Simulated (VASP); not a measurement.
# Fe (Im-3m) in VASP: notebook

The runs below take Fe through single point, with PBE.

All numbers are computed with VASP 6.6.1; they aren't measurements. Logs are shortened: lines on timing, memory, paths and dates and some standing lists are left out, and cuts for length are marked.

### 1 The cell of the first run

The structure is cubic, space group Im-3m (No. 229). The conventional cell has a = 2.870 Å, b = 2.870 Å, c = 2.870 Å, α = 90.00°, β = 90.00°, γ = 90.00°. Within 3.3 Å of Fe (site symmetry m-3m) lie 14 Fe at 2.49 to 2.87 Å.

### 2 Single point, PBE, collinear spin, antiferromagnetic start

Input file INCAR:

```
PREC     = Accurate       # precision mode
ENCUT    = 600            # plane-wave cutoff, eV
EDIFF    = 1E-6           # SCF threshold, eV
ISMEAR   = 0              # smearing method
SIGMA    = 0.05           # smearing width, eV
LREAL    = F              # projectors in reciprocal space
LASPH    = T              # aspherical terms in the spheres
NELM     = 200            # most SCF steps
ALGO     = Normal         # electronic algorithm
ISIF     = 2              # what is computed and relaxed
LWAVE    = F              # write WAVECAR
LCHARG   = T              # write CHGCAR
ISPIN    = 2              # spin polarisation
MAGMOM   = 2.5 -2.5       # initial moments
LORBIT   = 11             # projections on sites
LMAXMIX  = 4              # l up to which the mixer works
GGA      = PE             # functional
LELF     = T              # ELF
LVHAR    = T            
NBANDS   = 19             # bands
GGA_COMPAT= F
```

Input file KPOINTS:

```
regular mesh
0
Gamma
  16 16 8
```

Input file POSCAR:

```
Fe
1.0
    0.0000000000      2.8700039254      0.0000000000
    2.8700039254      0.0000000000      0.0000000000
    2.8700039254      2.8700039254     -2.8700039254
Fe
2
Direct
    0.0000000000      0.0000000000      0.0000000000
    0.0000000000      0.0000000000      0.5000000000
```

Potentials or basis: VASP PAW PBE potentials, release 64 (Fe).

Started as:

```sh
> cat potpaw_PBE.64/Fe/POTCAR > POTCAR
> mpirun -np 1 vasp_std > vasp.out
```

OUTCAR:

```text
PREC = Accurate
   ENCUT = 600
   EDIFF = 1E-6
   ISMEAR = 0
   LREAL = F
   LASPH = T
   NELM = 200
   ISIF = 2
   ISPIN = 2
   LORBIT = 11
   GGA = PE

 ion  position               nearest neighbor table
   1  0.000  0.000  0.000-   2 2.49   2 2.49   2 2.49   2 2.49   2 2.49   2 2.49   2 2.49   2 2.49

   2  0.000  0.000  0.500-   1 2.49   1 2.49   1 2.49   1 2.49   1 2.49   1 2.49   1 2.49   1 2.49

  LATTYP: Found a simple cubic cell.
 ALAT       =     2.8700039254

  Lattice vectors:

 A1 = (   0.0000000000,   2.8700039254,   0.0000000000)
 A2 = (   2.8700039254,   0.0000000000,   0.0000000000)
 A3 = (   0.0000000000,   0.0000000000,  -2.8700039254)

Analysis of symmetry for initial positions (statically):
=====================================================================
 Subroutine PRICEL returns following result:

  LATTYP: Found a body centered cubic cell.
 ALAT       =     2.8700039254

  Lattice vectors:

 A1 = (  -1.4350019627,  -1.4350019627,  -1.4350019627)
 A2 = (  -1.4350019627,   1.4350019627,   1.4350019627)
 A3 = (   1.4350019627,   1.4350019627,  -1.4350019627)

   2 primitive cells build up your supercell.

 Routine SETGRP: Setting up the symmetry group for a
 simple cubic supercell.

 Subroutine GETGRP returns: Found 48 space group operations
 (whereof 48 operations were pure point group operations)
 out of a pool of 48 trial point group operations.

The static configuration has the point symmetry O_h .

Analysis of symmetry for dynamics (positions and initial velocities):
=====================================================================
 Subroutine PRICEL returns following result:

  LATTYP: Found a body centered cubic cell.
 ALAT       =     2.8700039254

  Lattice vectors:

 A1 = (  -1.4350019627,  -1.4350019627,  -1.4350019627)
 A2 = (  -1.4350019627,   1.4350019627,   1.4350019627)
 A3 = (   1.4350019627,   1.4350019627,  -1.4350019627)

   2 primitive cells build up your supercell.

 Routine SETGRP: Setting up the symmetry group for a
 simple cubic supercell.

 Subroutine GETGRP returns: Found 48 space group operations
 (whereof 48 operations were pure point group operations)
 out of a pool of 48 trial point group operations.

The dynamic configuration has the point symmetry O_h .

Analysis of structural, dynamic, and magnetic symmetry:
=====================================================================
 Subroutine PRICEL returns following result:

  LATTYP: Found a body centered cubic cell.
 ALAT       =     2.8700039254

  Lattice vectors:

 A1 = (  -1.4350019627,  -1.4350019627,  -1.4350019627)
 A2 = (  -1.4350019627,   1.4350019627,   1.4350019627)
 A3 = (   1.4350019627,   1.4350019627,  -1.4350019627)

   2 primitive cells build up your supercell.

 Routine SETGRP: Setting up the symmetry group for a
 simple cubic supercell.

 Subroutine GETGRP returns: Found 48 space group operations
 (whereof 48 operations were pure point group operations)
 out of a pool of 48 trial point group operations.

The overall configuration has the point symmetry O_h .

 Subroutine INISYM returns: Found 48 space group operations
 (whereof 48 operations are pure point group operations),
 and found     2 'primitive' translations

----------------------------------------------------------------------------------------

                                     Primitive cell

  volume of cell :      11.8200

  direct lattice vectors                    reciprocal lattice vectors
    -1.435001963 -1.435001963 -1.435001963    -0.348431579  0.000000000 -0.348431579
    -1.435001963  1.435001963  1.435001963    -0.348431579  0.348431579  0.000000000
     1.435001963  1.435001963 -1.435001963     0.000000000  0.348431579 -0.348431579

  length of vectors
     2.485496308  2.485496308  2.485496308     0.492756665  0.492756665  0.492756665

  position of ions in fractional coordinates (direct lattice)
     0.000000000  0.000000000  0.000000000

  ion indices of the primitive-cell ions
   primitive index   ion index
                 1           1

----------------------------------------------------------------------------------------

 KPOINTS: regular mesh

Automatic generation of k-mesh.
 Grid dimensions read from file:
 generate k-points for:   16   16    8

 Generating k-lattice:

  Cartesian coordinates                     Fractional coordinates (reciprocal lattice)
     0.000000000  0.021776974  0.021776974     0.062500000  0.000000000  0.000000000
     0.021776974  0.000000000  0.021776974     0.000000000  0.062500000  0.000000000
     0.000000000  0.000000000 -0.043553947     0.000000000  0.000000000  0.125000000

  Length of vectors
     0.030797292  0.030797292  0.043553947

  Shift w.r.t. Gamma in fractional coordinates (k-lattice)
     0.000000000  0.000000000  0.000000000

 Subroutine IBZKPT returns following result:
 ===========================================

 Found     85 irreducible k-points:

 Following reciprocal coordinates:
            Coordinates               Weight
  0.000000  0.000000  0.000000      1.000000
  0.062500  0.000000  0.000000     12.000000
  0.125000  0.000000  0.000000     12.000000
  0.187500  0.000000  0.000000     12.000000
  0.250000  0.000000  0.000000     12.000000
  0.312500  0.000000  0.000000     12.000000
[... 16 lines left out ...]
  0.187500  0.187500  0.000000     24.000000
  0.250000  0.187500  0.000000     48.000000
 [... further k-points ...]
   k-points           NKPTS =     85   k-points in BZ     NKDIM =     85   number of bands    NBANDS=     19
   number of dos      NEDOS =    301   number of ions     NIONS =      2
   total plane-waves  NPLWV =  23040
   dimension x,y,z NGX =    24 NGY =   24 NGZ =   40
   dimension x,y,z NGXF=    48 NGYF=   48 NGZF=   80
   ions per type =               2
   NGX,Y,Z   is equivalent  to a cutoff of  13.90, 13.90, 13.38 a.u.
   NGXF,Y,Z  is equivalent  to a cutoff of  27.80, 27.80, 26.75 a.u.
 SYSTEM =  unknown system
   PREC   = accura    normal or accurate (medium, high low for compatibility)
   ISTART =      0    job   : 0-new  1-cont  2-samecut
   ICHARG =      2    charge: 1-file 2-atom 10-const
   ISPIN  =      2    spin polarized calculation?
   LNONCOLLINEAR =      F non collinear calculations
   LSORBIT =      F    spin-orbit coupling
   LASPH  =      T    aspherical Exc in radial PAW
   ENCUT  =  600.0 eV  44.10 Ry    6.64 a.u.   5.73  5.73  9.93*2*pi/ulx,y,z
   NELM   =    200;   NELMIN=  2; NELMDL= -5     # of ELM steps
   EDIFF  = 0.1E-05   stopping-criterion for ELM
   LREAL  =      F    real-space projection
   EDIFFG = 0.1E-04   stopping-criterion for IOM
   NSW    =      0    number of steps for IOM
   IBRION =     -1    ionic relax: 0-MD 1-quasi-New 2-CG
   NFREE  =      0    steps in history (QN), initial steepest desc. (CG)
   ISIF   =      2    stress and relaxation
   ISYM   =      2    0-nonsym 1-usesym 2-fastsym
   POTIM  = 0.5000    time-step for ionic-motion
   TEBEG  =    0.0;   TEEND  =   0.0 temperature during run
   PSTRESS=    0.0 pullay stress
   NELECT =      16.0000    total number of electrons
   NUPDOWN=      -1.0000    fix difference up-down
   EMIN   =  10.00;   EMAX   =-10.00  energy-range for DOS
   EFERMI =   0.00;   METHOD = LEGACY
   ISMEAR =     0;   SIGMA  =   0.05  broadening in eV -4-tet -1-fermi 0-gaus
   EFERMI_NEDOS =   21; number of points for ismear=-14 and -15
   IALGO  =     38    algorithm
   IMIX   =      4    mixing-type and parameters
     AMIX     =   0.40;   BMIX     =  1.00
     AMIX_MAG =   1.60;   BMIX_MAG =  1.00
  volume/ion in A,a.u.               =      11.82        79.77
  Fermi-wavevector in a.u.,A,eV,Ry     =   1.437360  2.716217 28.109702  2.066005
  Thomas-Fermi vector in A             =   2.556447
   LORBIT       =     11    0 simple, 1 ext, 2 COOP (PROOUT), +10 PAW based schemes
   GGA     = PE    functional components
   LHFCALC =     F    Hartree Fock is set to
   AEXX    =    0.0000 exact exchange contribution
   IVDW    =     0    specifies the selected vdW correction
   LEPSILON=     F    determine dielectric tensor
   LRPA    =     F    only Hartree local field effects (RPA)
 spin polarized calculation
 Gauss-broadening in eV      SIGMA  =   0.05
  energy-cutoff  :      600.00
  volume of cell :       23.64
 maximum number of plane-waves:       840
   NGX = 11   NGY = 11   NGZ = 19

 number of electron      16.0000003 magnetization      -0.0000000

 number of electron      16.0000003 magnetization       0.0000000

 Free energy of the ion-electron system (eV)
  ---------------------------------------------------
  ext. energy  EPLUGINS =         0.00000000
  ---------------------------------------------------
  free energy    TOTEN  =       -15.54192786 eV

  energy without entropy =      -15.53662272  energy(sigma->0) =      -15.53927529

 E-fermi :   5.6919     XC(G=0): -12.9114

 val. band max:        5.6816618506   @ k =  -0.1875   0.5000   0.2500
 cond. band min:       5.7013127895   @ k =  -0.2500   0.5000   0.1250
 fundamental gap:      0.0196509388
 Fermi energy:         5.6919167017

 spin component 1

 k-point     1 :       0.0000    0.0000    0.0000
  band No.  band energies     occupation
      1      -2.7033      1.00000
      2       1.4769      1.00000
      3       1.4769      1.00000
      4       3.8922      1.00000
      5       3.8922      1.00000
      6       3.8922      1.00000
[... 11 lines left out ...]
     18      29.9298      0.00000
     19      29.9298      0.00000

 k-point     2 :       0.0625    0.0000    0.0000
  band No.  band energies     occupation
      1      -2.5461      1.00000
      2       1.5392      1.00000
      3       1.5403      1.00000
      4       3.8513      1.00000
      5       3.8805      1.00000
      6       3.9593      1.00000
[... 476 lines left out ...]
 k-point    24 :       0.2500    0.1875    0.0000
  band No.  band energies     occupation
      1       1.4856      1.00000
      2       2.0732      1.00000
      3       2.8025      1.00000
      4       2.9769      1.00000
      5       3.2267      1.00000
      6       3.7556      1.00000
[... 11 lines left out ...]
     18      26.8267      0.00000
     19      29.4312      0.00000

 [... further k-points ...]

 spin component 2

 k-point     1 :       0.0000    0.0000    0.0000
  band No.  band energies     occupation
      1      -2.7033      1.00000
      2       1.4769      1.00000
      3       1.4769      1.00000
      4       3.8922      1.00000
      5       3.8922      1.00000
      6       3.8922      1.00000
[... 11 lines left out ...]
     18      29.9298      0.00000
     19      29.9298      0.00000

 k-point     2 :       0.0625    0.0000    0.0000
  band No.  band energies     occupation
      1      -2.5461      1.00000
      2       1.5392      1.00000
      3       1.5403      1.00000
      4       3.8513      1.00000
      5       3.8805      1.00000
      6       3.9593      1.00000
[... 476 lines left out ...]
 k-point    24 :       0.2500    0.1875    0.0000
  band No.  band energies     occupation
      1       1.4856      1.00000
      2       2.0732      1.00000
      3       2.8025      1.00000
      4       2.9769      1.00000
      5       3.2267      1.00000
      6       3.7556      1.00000
[... 11 lines left out ...]
     18      26.8267      0.00000
     19      29.4312      0.00000

 [... further k-points ...]

------------------------ aborting loop because EDIFF is reached ----------------------------------------

  FORCE on cell =-STRESS in cart. coord.  units (eV):
  Direction    XX          YY          ZZ          XY          YZ          ZX
  --------------------------------------------------------------------------------------
  -------------------------------------------------------------------------------------
  Total       -1.6378801     -1.6378801     -1.6378801     -0.0000000      0.0000000     -0.0000000
  in kB     -111.0056867   -111.0056867   -111.0056867     -0.0000000      0.0000000     -0.0000000
  external PRESSURE =    -111.0056867 kB  Pullay stress =       0.0000000 kB

 VOLUME and BASIS-vectors are now :
 -----------------------------------------------------------------------------
  energy-cutoff  :      600.00
  volume of cell :       23.64
      direct lattice vectors                 reciprocal lattice vectors
     0.000000000  2.870003925  0.000000000     0.000000000  0.348431579  0.348431579
     2.870003925  0.000000000  0.000000000     0.348431579  0.000000000  0.348431579
     2.870003925  2.870003925 -2.870003925     0.000000000  0.000000000 -0.348431579

 POSITION                                       TOTAL-FORCE (eV/Angst)
 -----------------------------------------------------------------------------------
      0.00000      0.00000      0.00000        -0.000000     -0.000000      0.000000
      1.43500      1.43500     -1.43500         0.000000      0.000000     -0.000000
 -----------------------------------------------------------------------------------
    total drift:                               -0.000000     -0.000000      0.000000

  FREE ENERGIE OF THE ION-ELECTRON SYSTEM (eV)
  ---------------------------------------------------
  free  energy   TOTEN  =       -15.5419278594 eV

  energy  without entropy=      -15.5366227164  energy(sigma->0) =      -15.53927529

 total charge

# of ion       s       p       d       tot
------------------------------------------
    1        0.475   0.507   6.207   7.190
    2        0.475   0.507   6.207   7.190
--------------------------------------------------
tot          0.951   1.015  12.414  14.379

 magnetization (x)

# of ion       s       p       d       tot
------------------------------------------
    1        0.024   0.028   1.648   1.699
    2       -0.024  -0.028  -1.648  -1.699
--------------------------------------------------
tot         -0.000   0.000   0.000  -0.000
```

It took 87 s on 1 thread of Intel Xeon 8481C, shared host; peak memory 0.22 GiB.

What came out:

- Free energy: -15.5419 eV
- Pressure: -11.1 GPa
- Band gap on the k mesh: zero (filled and empty bands overlap)
- Net moment: 0.00 μB per cell
- Site moments: Fe +1.70, -1.70 μB
- Valence electrons inside the program's atomic spheres: Fe 7.19

Caveat: the cell stands under tension; the antiferromagnetic order is the one typed at the start, and another may lie lower.

### 3 Single point, PBE

Input file INCAR:

```
SYSTEM = Fe
PREC = Accurate
ENCUT = 600
EDIFF = 1E-6
ISMEAR = 0
SIGMA = 0.05
LREAL = .FALSE.
LASPH = .TRUE.
NELM = 120
ALGO = Normal
ISIF = 2
LWAVE = .FALSE.
LCHARG = .FALSE.
GGA = PE
NBANDS = 10
GGA_COMPAT = .FALSE.
```

Input file KPOINTS:

```
regular mesh
0
G
  16 16 16
  0 0 0
```

Input file POSCAR:

```
Fe
1.0
   -1.4350019627      1.4350019627      1.4350019627
    1.4350019627     -1.4350019627      1.4350019627
    1.4350019627      1.4350019627     -1.4350019627
Fe
1
Direct
    0.0000000000      0.0000000000      0.0000000000
```

Potentials or basis: VASP PAW PBE potentials, release 64 (Fe).

Started as:

```sh
> cat potpaw_PBE.64/Fe/POTCAR > POTCAR
> mpirun -np 1 vasp_std > vasp.out
```

It took 16 s on 1 thread of Intel Xeon 8481C, shared host; peak memory 0.14 GiB.

Results (log left out):

```yaml
Free_energy: -7.6481 eV
Pressure: -24.6 GPa
Band_gap_on_the_k_mesh: zero (bands 4 and 5 overlap by 1.68 eV)
```

Levels at points of the mesh, in eV from the Fermi level:
```csv
k point,band 1,band 2,band 3,band 4,band 5,band 6,band 7,band 8
"(0.00, 0.00, 0.00)",-8.19,-1.52,-1.52,-1.52,-0.04,-0.04,24.46,24.46
"(0.50, 0.00, 0.00)",-4.22,-2.60,-0.07,0.16,0.50,1.12,7.46,17.98
"(0.50, 0.50, 0.50)",-3.91,-3.91,0.86,0.86,0.86,9.71,9.71,9.71
```

Caveat: the cell stands under tension; the run has no spin polarisation. Spin polarisation is off, so any magnetic state and its effect on volume and gap are missing.
